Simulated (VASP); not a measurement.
Input of a VASP 6.6.1 run:

Contents of INCAR:

```
PREC = Accurate ; ENCUT = 400
EDIFF = 1E-6 ; ISMEAR = 0
SIGMA = 0.02 ; LREAL = False
LASPH = True ; NELM = 120
ALGO = Normal ; ISIF = 2
LWAVE = False ; LCHARG = True
LDIPOL = True ; IDIPOL = 3
DIPOL = 0.5 0.5 0.501 ; GGA = PE
IVDW = 12 ; LELF = True
LVHAR = True ; LVACPOTAV = True
NBANDS = 18 ; GGA_COMPAT = False
NELMDL = -8
```

KPOINTS

```
Automatic mesh
0
Gamma
  9 9 1
```

The input POSCAR:

```
GaPH2
1.0
    3.7230000000      0.0000000000      0.0000000000
   -1.8615000000      3.2242125783      0.0000000000
    0.0000000000      0.0000000000     32.0000000000
Ga P H
1 1 2
Direct
    0.3333333333      0.6666666667      0.5120813133
    0.6666666667      0.3333333333      0.4882631852
    0.3333333333      0.6666666667      0.5594608616
    0.6666666667      0.3333333333      0.4449921116
```

Potentials or basis: VASP PAW PBE potentials, release 64 (Ga_d, P, H).

The run is started by

```console
$ cat potpaw_PBE.64/Ga_d/POTCAR potpaw_PBE.64/P/POTCAR potpaw_PBE.64/H/POTCAR > POTCAR
$ mpirun -np 1 vasp_std > vasp.out
```

(1) Predict the largest force.

(2) Predict the dispersion energy per atom.

Results:

(1) 0.795 eV/Å.

(2) -0.099 eV.

The PBE+D3(BJ) single point behind this (4 atoms in its input) needed 59 s of wall time on one MPI rank of Intel Xeon 6975P-C (Granite Rapids). The host was shared with other jobs, which can slow a run.
